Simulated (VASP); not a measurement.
# InGa15As15 (a cell with a defect) in VASP: a series of runs, part 2 of 2

VASP 6.6.1. Earlier steps stand in the parts before.

## 3. Single point, LDA, collinear spin

Contents of INCAR:

```
PREC = Accurate
ENCUT = 400
EDIFF = 1E-6
ISMEAR = -1
SIGMA = 0.01
LREAL = Auto
LASPH = T
NELM = 200
ALGO = Normal
ISIF = 2
LWAVE = F
LCHARG = F
ISPIN = 2
MAGMOM = 0.01 0.01 0 0 0.08 0 0 0.08 0.01 0 0 0.01 0 0 0 0.02 0.05 0 0 0.02 0.02 0.02 0.01 0.05 0.02 0 0.01 0.03 0.02 0.02 0
LORBIT = 11
NUPDOWN = 1.0
NBANDS = 166
GGA_COMPAT = F
```

Contents of KPOINTS:

```
Automatic mesh
0
Gamma
  1 1 1
  0.25 0.25 0.25
```

Contents of POSCAR:

```
InGa15As15
1.0
   -5.6649742000      5.6649742000     -5.6649742000
    5.6649742000      5.6649742000      5.6649742000
    5.6649742000     -5.6649742000     -5.6649742000
Ga In As
15 1 15
Direct
    0.0086488800      0.0052358400      0.0076402400
   -0.0002801000      0.2460351400      0.7461007300
    0.0064048500      0.4940014300      0.5045543800
   -0.0127136100      0.7296574800      0.2356398700
    0.2470447300      0.0072180600      0.7330420100
    0.2567925400      0.4941961400      0.2542563700
    0.2578524400      0.7495092000     -0.0013397500
    0.4861976900      0.0080980000      0.4952694800
    0.4983658000      0.2460718800      0.2472144200
    0.5072606700      0.5003377000      0.0014307600
    0.4974090300      0.7419867900      0.7452696300
    0.7599977000      0.0052614600      0.2564910700
    0.7494762800      0.2441525600     -0.0027809200
    0.7539997400      0.5008119500      0.7556020700
    0.7506833100      0.7494500400      0.5056423200
    0.2682038600      0.1579357100      0.5152850300
   -0.0000366800     -0.0012884200      0.7529086200
    0.0049995000      0.4936920100      0.2528122600
    0.0102029000      0.7536042800      0.0042211000
    0.0176904500      0.2438370000      0.5030986600
    0.2553597700      0.2439547700      0.2650955800
    0.2538177100      0.4968236500      0.0010054000
    0.2518681700      0.7549983400      0.7453413800
    0.5052960100     -0.0011016300      0.2477221500
    0.5019652400      0.2482000700     -0.0015086700
    0.4994888000      0.4900955600      0.7472444200
    0.4974161000      0.7552528800      0.4997631600
    0.7507841000     -0.0061053800     -0.0014504600
    0.7513715600      0.2486468200      0.7500888500
    0.7532274000      0.4968661300      0.5017476400
    0.7555504900      0.7531934800      0.2576632200
```

Potentials or basis: VASP PAW LDA potentials, release 64 (Ga_d, In_d, As).

The run is started by

```console
cat potpaw_LDA.64/Ga_d/POTCAR potpaw_LDA.64/In_d/POTCAR potpaw_LDA.64/As/POTCAR > POTCAR
mpirun -np 1 vasp_std > vasp.out
```

OUTCAR:

```text
PREC = Accurate
   ENCUT = 400
   EDIFF = 1E-6
   ISMEAR = -1
   LREAL = Auto
   LASPH = T
   NELM = 200
   ISIF = 2
   ISPIN = 2
   LORBIT = 11
   NUPDOWN = 1.0

 ion  position               nearest neighbor table
   1  0.009  0.005  0.008-  21 2.43  17 2.45  19 2.46  28 2.47
   2  1.000  0.246  0.746-  20 2.44  17 2.45  29 2.46  22 2.49
   3  0.006  0.494  0.505-  23 2.45  18 2.46  30 2.48  20 2.49
   4  0.987  0.730  0.236-  31 2.43  19 2.43  18 2.43
   5  0.247  0.007  0.733-  17 2.47  25 2.50  23 2.53  16 3.00
   6  0.257  0.494  0.254-  27 2.45  18 2.46  22 2.48  21 2.49
   7  0.258  0.750  0.999-  24 2.44  19 2.46  22 2.47  23 2.49
   8  0.486  0.008  0.495-  24 2.47  29 2.50  27 2.53  16 2.99
   9  0.498  0.246  0.247-  21 2.44  24 2.45  25 2.46  30 2.49
  10  0.507  0.500  0.001-  26 2.44  25 2.45  22 2.47  31 2.48
  11  0.497  0.742  0.745-  23 2.45  27 2.46  28 2.48  26 2.48
  12  0.760  0.005  0.256-  20 2.43  24 2.45  31 2.46  28 2.47
  13  0.749  0.244  0.997-  29 2.45  25 2.45  28 2.46  18 2.49
  14  0.754  0.501  0.756-  26 2.44  29 2.45  30 2.48  19 2.48
  15  0.751  0.749  0.506-  17 2.44  31 2.46  30 2.47  27 2.49
  16  0.268  0.158  0.515-  26 2.76  21 2.83  20 2.83   8 2.99   5 3.00
  17  1.000  0.999  0.753-  15 2.44   2 2.45   1 2.45   5 2.47
  18  0.005  0.494  0.253-   4 2.43   6 2.46   3 2.46  13 2.49
  19  0.010  0.754  0.004-   4 2.43   7 2.46   1 2.46  14 2.48
  20  0.018  0.244  0.503-  12 2.43   2 2.44   3 2.49  16 2.83
  21  0.255  0.244  0.265-   1 2.43   9 2.44   6 2.49  16 2.83
  22  0.254  0.497  0.001-  10 2.47   7 2.47   6 2.48   2 2.49
  23  0.252  0.755  0.745-   3 2.45  11 2.45   7 2.49   5 2.53
  24  0.505  0.999  0.248-   7 2.44   9 2.45  12 2.45   8 2.47
  25  0.502  0.248  0.998-  13 2.45  10 2.45   9 2.46   5 2.50
  26  0.499  0.490  0.747-  14 2.44  10 2.44  11 2.48  16 2.76
  27  0.497  0.755  0.500-   6 2.45  11 2.46  15 2.49   8 2.53
  28  0.751  0.994  0.999-  13 2.46   1 2.47  12 2.47  11 2.48
  29  0.751  0.249  0.750-  13 2.45  14 2.45   2 2.46   8 2.50
  30  0.753  0.497  0.502-  15 2.47  14 2.48   3 2.48   9 2.49
  31  0.756  0.753  0.258-   4 2.43  15 2.46  12 2.46  10 2.48

  LATTYP: Found a body centered cubic cell.
[... 397 lines left out ...]

 k-point     1 :       0.2500    0.2500    0.2500
  band No.  band energies     occupation
      1     -11.6770      1.00000
      2     -11.6560      1.00000
      3     -11.6547      1.00000
      4     -11.5774      1.00000
      5     -11.5748      1.00000
      6     -11.3557      1.00000
[... 145 lines left out ...]
    152       5.7718      0.00000
    153       5.8406      0.00000
 [bands above 153 left out]

------------------------ aborting loop because EDIFF is reached ----------------------------------------

  FORCE on cell =-STRESS in cart. coord.  units (eV):
  Direction    XX          YY          ZZ          XY          YZ          ZX
  --------------------------------------------------------------------------------------
  -------------------------------------------------------------------------------------
  Total      -12.3835677    -12.2554725    -14.7504292     -3.6146060     -3.1404512     -3.1054664
  in kB      -27.2836559    -27.0014347    -32.4983596     -7.9637525     -6.9190877     -6.8420085
  external PRESSURE =     -28.9278168 kB  Pullay stress =       0.0000000 kB

 VOLUME and BASIS-vectors are now :
 -----------------------------------------------------------------------------
  energy-cutoff  :      400.00
  volume of cell :      727.20
      direct lattice vectors                 reciprocal lattice vectors
    -5.664974200  5.664974200 -5.664974200     0.000000000  0.088261655 -0.088261655
     5.664974200  5.664974200  5.664974200     0.088261655  0.088261655  0.000000000
     5.664974200 -5.664974200 -5.664974200     0.088261655  0.000000000 -0.088261655

 POSITION                                       TOTAL-FORCE (eV/Angst)
 -----------------------------------------------------------------------------------
      0.02395      0.03537     -0.06262        -0.013798     -0.012356      0.000809
     -0.04296      2.83053     -8.49625        -0.018340     -0.010731     -0.020569
      5.62051     -0.02350     -0.09607         0.010299      0.040167      0.016772
     -0.12457      8.39155     -2.79435        -0.096055     -0.085573      0.114268
      2.79405     -2.71227     -5.51128         0.124696     -0.067969     -0.058570
      2.78524      2.81398     -0.09547         0.041521      0.011854      0.017956
[... 23 lines left out ...]
      1.39011      4.23936     -4.29467         0.015147     -0.010420     -0.012096
      1.44630      7.08734     -1.47301        -0.012904      0.003404     -0.011153
 -----------------------------------------------------------------------------------
    total drift:                                0.003876      0.016366     -0.033912

  FREE ENERGIE OF THE ION-ELECTRON SYSTEM (eV)
  ---------------------------------------------------
  free  energy   TOTEN  =      -143.1618481035 eV

  energy  without entropy=     -143.1618480867  energy(sigma->0) =     -143.16184810

 total charge

# of ion       s       p       d       tot
------------------------------------------
    1        0.888   0.805   9.993  11.687
    2        0.888   0.800   9.992  11.680
    3        0.886   0.782   9.989  11.657
    4        0.931   0.701   9.973  11.606
    5        0.946   0.678   9.966  11.591
    6        0.886   0.783   9.989  11.658
[... 23 lines left out ...]
   30        1.213   1.579   0.028   2.821
   31        1.214   1.594   0.030   2.838
--------------------------------------------------
tot         32.597  35.934 160.091 228.623

 magnetization (x)

# of ion       s       p       d       tot
------------------------------------------
    1        0.004   0.010   0.002   0.016
    2        0.002   0.006   0.002   0.009
    3        0.002   0.003   0.001   0.005
    4       -0.000   0.002   0.001   0.002
    5        0.046   0.052   0.002   0.100
    6        0.002   0.003   0.001   0.005
[... 23 lines left out ...]
   30        0.001   0.013   0.000   0.014
   31        0.000   0.003   0.000   0.004
--------------------------------------------------
tot          0.131   0.410   0.036   0.576
```

Run time: 11 min. Hardware: 1 thread of Intel Xeon 8259CL, shared host; peak memory 0.53 GiB.

What came out:

| Item | Value |
| --- | --- |
| Free energy | -143.1618 eV |
| Pressure | -2.9 GPa |
| Largest force | 0.172 eV/Å |
| Net moment | 1.00 μB per cell |
| Site moments | Ga +0.02, +0.01, +0.00, +0.10, -0.00 (each value once); In +0.03; As +0.05, -0.00, +0.00, +0.02, +0.01 (each value once) μB |
| Valence electrons inside the program's atomic spheres | Ga 11.69, 11.68, 11.66, 11.61, 11.59, 11.67 (each value once); In 11.33; As 2.85, 2.83, 2.84, 2.81, 2.82 (each value once) |

Forces on the atoms (eV/Å):
```
Ga  -0.014 -0.012  0.001
Ga  -0.018 -0.011 -0.021
Ga   0.010  0.040  0.017
Ga  -0.096 -0.086  0.114
Ga   0.125 -0.068 -0.059
Ga   0.042  0.012  0.018
Ga   0.031  0.001 -0.002
Ga  -0.069  0.117 -0.051
Ga  -0.008 -0.014 -0.020
Ga  -0.028 -0.012  0.004
Ga   0.014  0.016  0.030
Ga  -0.012 -0.013  0.003
Ga   0.005  0.005  0.007
Ga  -0.018 -0.025  0.003
Ga   0.006  0.026  0.000
In   0.094  0.094  0.028
As  -0.004  0.004  0.027
As   0.010  0.001  0.001
As   0.004 -0.017  0.005
As   0.043 -0.104  0.039
As  -0.103  0.039  0.042
As  -0.006  0.016 -0.014
As  -0.062 -0.032 -0.027
As  -0.002  0.002  0.024
As   0.012  0.037 -0.006
As   0.016  0.019 -0.093
As  -0.027 -0.058 -0.031
As   0.008  0.009 -0.008
As   0.042  0.019 -0.007
As   0.015 -0.010 -0.012
As  -0.013  0.003 -0.011
```

Caveat: the k points lie up to 0.78 Å⁻¹ apart; the total moment is fixed, so each spin has its own Fermi level and the state may be an excited one.
